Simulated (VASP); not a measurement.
A run of VASP 6.6.1:

Contents of INCAR:

```
SYSTEM = ZnSnP2
PREC = Accurate ; ENCUT = 500
EDIFF = 1E-7 ; ISMEAR = -1
SIGMA = 0.02 ; LREAL = .FALSE.
LASPH = .TRUE. ; NELM = 120
ALGO = Normal ; ISIF = 3
LWAVE = .FALSE. ; LCHARG = .FALSE.
GGA = PE ; IBRION = 2
NSW = 80 ; EDIFFG = -0.005
GGA_COMPAT = .FALSE. ; NELMIN = 4
```

KPOINTS

```
regular mesh
0
G
  6 6 6
  0 0 0
```

The input POSCAR:

```
ZnSnP2
1.0
   -2.8237507040      2.8237507040      5.6621699048
    2.8237507040     -2.8237507040      5.6621699048
    2.8237507040      2.8237507040     -5.6621699048
Zn Sn P
2 2 4
Direct
    0.7500000000      0.2500000000      0.5000000000
    0.0000000000      0.0000000000      0.0000000000
    0.2500000000      0.7500000000      0.5000000000
    0.5000000000      0.5000000000      0.0000000000
    0.3750000000      0.3536230800      0.4786230800
    0.6463769200      0.1250000000      0.0213769200
    0.1036230800      0.6250000000      0.9786230800
    0.8750000000      0.8963769200      0.5213769200
```

Potentials or basis: VASP PAW PBE potentials, release 64 (Zn, Sn_d, P).

Command:

```sh
$ cat potpaw_PBE.64/Zn/POTCAR potpaw_PBE.64/Sn_d/POTCAR potpaw_PBE.64/P/POTCAR > POTCAR
$ mpirun -np 1 vasp_std > vasp.out
```

Hardware: 1 thread of Oxide Virtual Turin-like Processor (shared host).

Problem. How long does it take, and how much memory?

Solution. Run time: 40 min on 1 thread of Oxide Virtual Turin-like Processor, with other jobs on the host, peak memory 0.52 GiB. Counts: scf iterations 54, k points 30, ion steps 5.
